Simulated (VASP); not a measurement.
# Cr (P6_3/mmc) in VASP: notebook

Runs on Cr. Level: BLYP. Tasks: single point.

All numbers are computed with VASP 6.6.1; they aren't measurements. Logs are shortened: lines on timing, memory, paths and dates and some standing lists are left out, and cuts for length are marked.

## Step 1: The cell of the first run

The structure is hexagonal, space group P6_3/mmc (No. 194). The conventional cell has a = 2.618 Å, b = 2.618 Å, c = 9.297 Å, α = 90.00°, β = 90.00°, γ = 120.00°. Cr (site symmetry -3m) has 12 Cr at 2.62 to 2.77 Å within 3.5 Å. Cr (site symmetry -6m2) has 12 Cr at 2.62 to 2.77 Å within 3.5 Å.

This isn't the form of Cr at room conditions, which is bcc.

## Step 2: Single point, BLYP (13.79 Å³/atom)

The input, INCAR:

```
AGGAC = 1.0
AGGAX = 1.0
ALDAC = 0.0
ALDAX = 1.0
ALGO = Normal
EDIFF = 1E-7
ENCUT = 520
GGA = B5
ISIF = 2
ISMEAR = -1
LASPH = True
LCHARG = True
LELF = True
LREAL = False
LVHAR = True
LWAVE = False
NBANDS = 32
NELM = 60
PREC = Accurate
SIGMA = 0.1
```

The input, KPOINTS:

```
k-points
0
Gamma
  16 16 4
```

The input, POSCAR:

```
Cr
1.0
    2.6175080234      0.0000000000      0.0000000000
   -1.3087540117      2.2668284428      0.0000000000
    0.0000000000      0.0000000000      9.2967366614
Cr
4
Direct
    0.0000000000      0.0000000000      1.0000000000
    1.0000000000      1.0000000000      0.5000000000
    0.3333333333      0.6666666667      0.2500000000
    0.6666666667      0.3333333333      0.7500000000
```

Potentials or basis: VASP PAW PBE potentials, release 64 (Cr_pv).

Launch:

```sh
$ cat potpaw_PBE.64/Cr_pv/POTCAR > POTCAR
$ mpirun -np 1 vasp_std > vasp.out
```

OUTCAR:

```text
EDIFF = 1E-7
   ENCUT = 520
   GGA = B5
   ISIF = 2
   ISMEAR = -1
   LASPH = True
   LREAL = False
   NELM = 60
   PREC = Accurate

 ion  position               nearest neighbor table
   1  0.000  0.000  0.000-   3 2.77   4 2.77   3 2.77   4 2.77   4 2.77   3 2.77
   2  0.000  0.000  0.500-   3 2.77   4 2.77   3 2.77   4 2.77   4 2.77   3 2.77
   3  0.333  0.667  0.250-   1 2.77   2 2.77   1 2.77   2 2.77   1 2.77   2 2.77
   4  0.667  0.333  0.750-   1 2.77   2 2.77   1 2.77   2 2.77   1 2.77   2 2.77

  LATTYP: Found a hexagonal cell.
 ALAT       =     2.6175080234
 C/A-ratio  =     3.5517509701

  Lattice vectors:

 A1 = (   2.6175080234,   0.0000000000,   0.0000000000)
 A2 = (  -1.3087540117,   2.2668284428,   0.0000000000)
 A3 = (   0.0000000000,   0.0000000000,   9.2967366614)

Analysis of symmetry for initial positions (statically):
=====================================================================
 Subroutine PRICEL returns:
 Original cell was already a primitive cell.

 Routine SETGRP: Setting up the symmetry group for a
 hexagonal supercell.

 Subroutine GETGRP returns: Found 24 space group operations
 (whereof 12 operations were pure point group operations)
 out of a pool of 24 trial point group operations.

The static configuration has the point symmetry D_3d.
 The point group associated with its full space group is D_6h.

Analysis of symmetry for dynamics (positions and initial velocities):
=====================================================================
 Subroutine PRICEL returns:
 Original cell was already a primitive cell.

 Routine SETGRP: Setting up the symmetry group for a
 hexagonal supercell.

 Subroutine GETGRP returns: Found 24 space group operations
 (whereof 12 operations were pure point group operations)
 out of a pool of 24 trial point group operations.

The dynamic configuration has the point symmetry D_3d.
 The point group associated with its full space group is D_6h.

 Subroutine INISYM returns: Found 24 space group operations
 (whereof 12 operations are pure point group operations),
 and found     1 'primitive' translations

----------------------------------------------------------------------------------------

                                     Primitive cell

  volume of cell :      55.1616

  direct lattice vectors                    reciprocal lattice vectors
     2.617508023  0.000000000  0.000000000     0.382042764  0.220572493  0.000000000
    -1.308754012  2.266828443  0.000000000     0.000000000  0.441144985  0.000000000
     0.000000000  0.000000000  9.296736661     0.000000000  0.000000000  0.107564626

  length of vectors
     2.617508023  2.617508023  9.296736661     0.441144985  0.441144985  0.107564626

  position of ions in fractional coordinates (direct lattice)
     0.000000000  0.000000000  0.000000000
     0.000000000  0.000000000  0.500000000
     0.333333333  0.666666667  0.250000000
     0.666666667  0.333333333  0.750000000

  ion indices of the primitive-cell ions
   primitive index   ion index
                 1           1
                 2           2
                 3           3
                 4           4

----------------------------------------------------------------------------------------

 KPOINTS: k-points

Automatic generation of k-mesh.
 Grid dimensions read from file:
 generate k-points for:   16   16    4

 Generating k-lattice:

  Cartesian coordinates                     Fractional coordinates (reciprocal lattice)
     0.023877673  0.013785781  0.000000000     0.062500000  0.000000000  0.000000000
     0.000000000  0.027571562  0.000000000     0.000000000  0.062500000  0.000000000
     0.000000000  0.000000000  0.026891156     0.000000000  0.000000000  0.250000000

  Length of vectors
     0.027571562  0.027571562  0.026891156

  Shift w.r.t. Gamma in fractional coordinates (k-lattice)
     0.000000000  0.000000000  0.000000000

 Subroutine IBZKPT returns following result:
 ===========================================

 Found     90 irreducible k-points:

 Following reciprocal coordinates:
            Coordinates               Weight
  0.000000  0.000000  0.000000      1.000000
  0.062500  0.000000  0.000000      6.000000
  0.125000  0.000000  0.000000      6.000000
  0.187500  0.000000  0.000000      6.000000
  0.250000  0.000000  0.000000      6.000000
  0.312500  0.000000  0.000000      6.000000
[... 16 lines left out ...]
  0.187500  0.187500  0.000000      6.000000
  0.250000  0.187500  0.000000     12.000000
 [... further k-points ...]
   k-points           NKPTS =     90   k-points in BZ     NKDIM =     90   number of bands    NBANDS=     32
   number of dos      NEDOS =    301   number of ions     NIONS =      4
   total plane-waves  NPLWV =  28000
   dimension x,y,z NGX =    20 NGY =   20 NGZ =   70
   dimension x,y,z NGXF=    40 NGYF=   40 NGZF=  140
   ions per type =               4
   NGX,Y,Z   is equivalent  to a cutoff of  12.70, 12.70, 12.52 a.u.
   NGXF,Y,Z  is equivalent  to a cutoff of  25.41, 25.41, 25.04 a.u.
 SYSTEM =  unknown system
   PREC   = accura    normal or accurate (medium, high low for compatibility)
   ISTART =      0    job   : 0-new  1-cont  2-samecut
   ICHARG =      2    charge: 1-file 2-atom 10-const
   ISPIN  =      1    spin polarized calculation?
   LNONCOLLINEAR =      F non collinear calculations
   LSORBIT =      F    spin-orbit coupling
   LASPH  =      T    aspherical Exc in radial PAW
   ENCUT  =  520.0 eV  38.22 Ry    6.18 a.u.   4.87  4.87 17.29*2*pi/ulx,y,z
   NELM   =     60;   NELMIN=  2; NELMDL= -5     # of ELM steps
   EDIFF  = 0.1E-06   stopping-criterion for ELM
   LREAL  =      F    real-space projection
   EDIFFG = 0.1E-05   stopping-criterion for IOM
   NSW    =      0    number of steps for IOM
   IBRION =     -1    ionic relax: 0-MD 1-quasi-New 2-CG
   NFREE  =      0    steps in history (QN), initial steepest desc. (CG)
   ISIF   =      2    stress and relaxation
   ISYM   =      2    0-nonsym 1-usesym 2-fastsym
   POTIM  = 0.5000    time-step for ionic-motion
   TEBEG  =    0.0;   TEEND  =   0.0 temperature during run
   PSTRESS=    0.0 pullay stress
   NELECT =      48.0000    total number of electrons
   NUPDOWN=      -1.0000    fix difference up-down
   EMIN   =  10.00;   EMAX   =-10.00  energy-range for DOS
   EFERMI =   0.00;   METHOD = LEGACY
   ISMEAR =    -1;   SIGMA  =   0.10  broadening in eV -4-tet -1-fermi 0-gaus
   EFERMI_NEDOS =   21; number of points for ismear=-14 and -15
   IALGO  =     38    algorithm
   IMIX   =      4    mixing-type and parameters
     AMIX     =   0.40;   BMIX     =  1.00
     AMIX_MAG =   1.60;   BMIX_MAG =  1.00
  volume/ion in A,a.u.               =      13.79        93.06
  Fermi-wavevector in a.u.,A,eV,Ry     =   1.562942  2.953532 33.236141  2.442787
  Thomas-Fermi vector in A             =   2.665786
   LORBIT       =      0    0 simple, 1 ext, 2 COOP (PROOUT), +10 PAW based schemes
   GGA     = B5    functional components
   LHFCALC =     F    Hartree Fock is set to
   AEXX    =    0.0000 exact exchange contribution
   IVDW    =     0    specifies the selected vdW correction
   LEPSILON=     F    determine dielectric tensor
   LRPA    =     F    only Hartree local field effects (RPA)
 non-spin polarized calculation
  energy-cutoff  :      520.00
  volume of cell :       55.16
 maximum number of plane-waves:      1512
 NGX is ok and might be reduce to    20
   NGX =  9   NGY =  9   NGZ = 35

 number of electron      48.0000015 magnetization

 Free energy of the ion-electron system (eV)
  ---------------------------------------------------
  ext. energy  EPLUGINS =         0.00000000
  ---------------------------------------------------
  free energy    TOTEN  =       -31.55988814 eV

  energy without entropy =      -31.30426867  energy(sigma->0) =      -31.43207840

 E-fermi :   8.9687     XC(G=0): -12.0968

 val. band max:        8.9678620802   @ k =   0.3125   0.0625   0.0000
 cond. band min:       8.9720258152   @ k =   0.1250   0.0000   0.5000
 fundamental gap:      0.0041637350
 Fermi energy:         8.9686639850

 k-point     1 :       0.0000    0.0000    0.0000
  band No.  band energies     occupation
      1     -34.0574      2.00000
      2     -33.8556      2.00000
      3     -33.8478      2.00000
      4     -33.6412      2.00000
      5     -33.5167      2.00000
      6     -33.5167      2.00000
[... 24 lines left out ...]
     31      10.2470      0.00001
     32      10.2470      0.00001

 k-point     2 :       0.0625    0.0000    0.0000
  band No.  band energies     occupation
      1     -34.0509      2.00000
      2     -33.8539      2.00000
      3     -33.8463      2.00000
      4     -33.6420      2.00000
      5     -33.5366      2.00000
      6     -33.5222      2.00000
[... 24 lines left out ...]
     31      10.2529      0.00001
     32      10.2961      0.00000

 k-point     3 :       0.1250    0.0000    0.0000
  band No.  band energies     occupation
      1     -34.0321      2.00000
      2     -33.8503      2.00000
      3     -33.8430      2.00000
      4     -33.6447      2.00000
      5     -33.5927      2.00000
      6     -33.5715      2.00000
[... 24 lines left out ...]
     31      10.2505      0.00001
     32      10.3581      0.00000

 k-point     4 :       0.1875    0.0000    0.0000
  band No.  band energies     occupation
      1     -34.0029      2.00000
      2     -33.8492      2.00000
      3     -33.8437      2.00000
      4     -33.6752      2.00000
      5     -33.6528      2.00000
      6     -33.6509      2.00000
[... 654 lines left out ...]
     31      10.8655      0.00000
     32      11.0072      0.00000

 k-point    23 :       0.1875    0.1875    0.0000
  band No.  band energies     occupation
      1     -33.9166      2.00000
      2     -33.9079      2.00000
      3     -33.9029      2.00000
      4     -33.8442      2.00000
      5     -33.8379      2.00000
      6     -33.7374      2.00000
[... 24 lines left out ...]
     31      10.6466      0.00000
     32      10.8206      0.00000

 k-point    24 :       0.2500    0.1875    0.0000
  band No.  band energies     occupation
      1     -33.9495      2.00000
      2     -33.9415      2.00000
      3     -33.9015      2.00000
      4     -33.8881      2.00000
      5     -33.8791      2.00000
      6     -33.7497      2.00000
[... 24 lines left out ...]
     31      10.9260      0.00000
     32      10.9302      0.00000

 [... further k-points ...]

------------------------ aborting loop because EDIFF is reached ----------------------------------------

  FORCE on cell =-STRESS in cart. coord.  units (eV):
  Direction    XX          YY          ZZ          XY          YZ          ZX
  --------------------------------------------------------------------------------------
  -------------------------------------------------------------------------------------
  Total       -6.8310707     -6.8310707     -6.0389427      0.0000000     -0.0000000     -0.0000000
  in kB     -198.4093603   -198.4093603   -175.4018984      0.0000000     -0.0000000     -0.0000000
  external PRESSURE =    -190.7402063 kB  Pullay stress =       0.0000000 kB

 VOLUME and BASIS-vectors are now :
 -----------------------------------------------------------------------------
  energy-cutoff  :      520.00
  volume of cell :       55.16
      direct lattice vectors                 reciprocal lattice vectors
     2.617508023  0.000000000  0.000000000     0.382042764  0.220572493  0.000000000
    -1.308754012  2.266828443  0.000000000     0.000000000  0.441144985  0.000000000
     0.000000000  0.000000000  9.296736661     0.000000000  0.000000000  0.107564626

 POSITION                                       TOTAL-FORCE (eV/Angst)
 -----------------------------------------------------------------------------------
      0.00000      0.00000      0.00000         0.000000      0.000000     -0.000000
      0.00000      0.00000      4.64837         0.000000      0.000000     -0.000000
     -0.00000      1.51122      2.32418         0.000000     -0.000000     -0.000000
      1.30875      0.75561      6.97255        -0.000000      0.000000      0.000000
 -----------------------------------------------------------------------------------
    total drift:                                0.000000     -0.000000      0.000000

  FREE ENERGIE OF THE ION-ELECTRON SYSTEM (eV)
  ---------------------------------------------------
  free  energy   TOTEN  =       -31.5598881425 eV

  energy  without entropy=      -31.3042686667  energy(sigma->0) =      -31.43207840
```

Run time: 5.1 min. Hardware: 1 thread of Intel Xeon 8259CL, shared host; peak memory 0.25 GiB.

What came out:

```yaml
Free_energy: -31.5599 eV
Pressure: -19.1 GPa
Band_gap_on_the_k_mesh: zero (bands 24 and 25 overlap by 1.09 eV)
```

Caveat: the cell stands under tension; the PAW data sets were made with another functional, which shifts forces and pressure a little; the run has no spin polarisation. Spin polarisation is off, so any magnetic state and its effect on volume and gap are missing.

## Step 3: Single point, BLYP, collinear spin, ferromagnetic start (13.77 Å³/atom)

The input, INCAR:

```
AGGAC = 1.0
AGGAX = 1.0
ALDAC = 0.0
ALDAX = 1.0
ALGO = Normal
EDIFF = 1E-6
ENCUT = 520
GGA = B5
ISIF = 2
ISMEAR = -1
ISPIN = 2
LASPH = True
LCHARG = True
LELF = True
LMAXMIX = 4
LORBIT = 11
LREAL = False
LVHAR = True
LWAVE = False
MAGMOM = 1.5 1.5 1.5 1.5
NBANDS = 36
NELM = 150
PREC = Accurate
SIGMA = 0.05
```

KPOINTS is that of step 2.

The input, POSCAR:

```
Cr
1.0
    2.6136631540      0.0000000000      0.0000000000
   -1.3068315770      2.2634986883      0.0000000000
    0.0000000000      0.0000000000      9.3132134060
Cr
4
Direct
    1.0000000000      1.0000000000      0.0000000000
    1.0000000000      0.0000000000      0.5000000000
    0.3333333333      0.6666666667      0.2500000000
    0.6666666667      0.3333333333      0.7500000000
```

Potentials or basis: VASP PAW PBE potentials, release 64 (Cr_pv).

Launch:

```sh
$ cat potpaw_PBE.64/Cr_pv/POTCAR > POTCAR
$ mpirun -np 1 vasp_std > vasp.out
```

Wall time 6.9 min (1 thread of Intel Xeon Platinum 8259CL at 2.50GHz (Skylake/Cascade Lake), shared host); peak memory 0.35 GiB.

It converged, with:

```yaml
Free_energy: -31.4745 eV
Pressure: -19.3 GPa
Band_gap_on_the_k_mesh: zero (filled and empty bands overlap)
Net_moment: 0.00 μB per cell
Valence_electrons_inside_the_program's_atomic_spheres: Cr 10.78
```

Stress tensor (GPa, compression positive):
```
-20.22   0.00   0.00
  0.00 -20.22   0.00
  0.00   0.00 -17.34
```

Levels at points of the mesh, in eV from the Fermi level:
Spin up:
```tsv
k point	band 21	band 22	band 23	band 24	band 25	band 26	band 27	band 28
(0.00, 0.00, 0.00)	-0.35	-0.29	-0.29	-0.16	-0.16	-0.09	-0.09	-0.03
(0.50, 0.00, 0.00)	-0.63	-0.31	-0.12	0.76	0.77	1.63	1.79	1.84
(0.00, 0.00, 0.50)	-0.30	-0.30	-0.30	-0.30	-0.16	-0.16	-0.16	-0.16
(0.50, 0.00, 0.50)	0.12	0.12	0.13	0.13	0.50	0.50	1.50	1.50
```
Spin down:
| k point | band 21 | band 22 | band 23 | band 24 | band 25 | band 26 | band 27 | band 28 |
| --- | --- | --- | --- | --- | --- | --- | --- | --- |
| (0.00, 0.00, 0.00) | -0.35 | -0.29 | -0.29 | -0.16 | -0.16 | -0.09 | -0.09 | -0.03 |
| (0.50, 0.00, 0.00) | -0.63 | -0.31 | -0.12 | 0.76 | 0.76 | 1.63 | 1.79 | 1.84 |
| (0.00, 0.00, 0.50) | -0.30 | -0.30 | -0.30 | -0.30 | -0.16 | -0.16 | -0.16 | -0.16 |
| (0.50, 0.00, 0.50) | 0.12 | 0.12 | 0.13 | 0.13 | 0.50 | 0.50 | 1.50 | 1.50 |

Caveat: the cell stands under tension; the PAW data sets were made with another functional, which shifts forces and pressure a little.

[end of part 1 of 2]
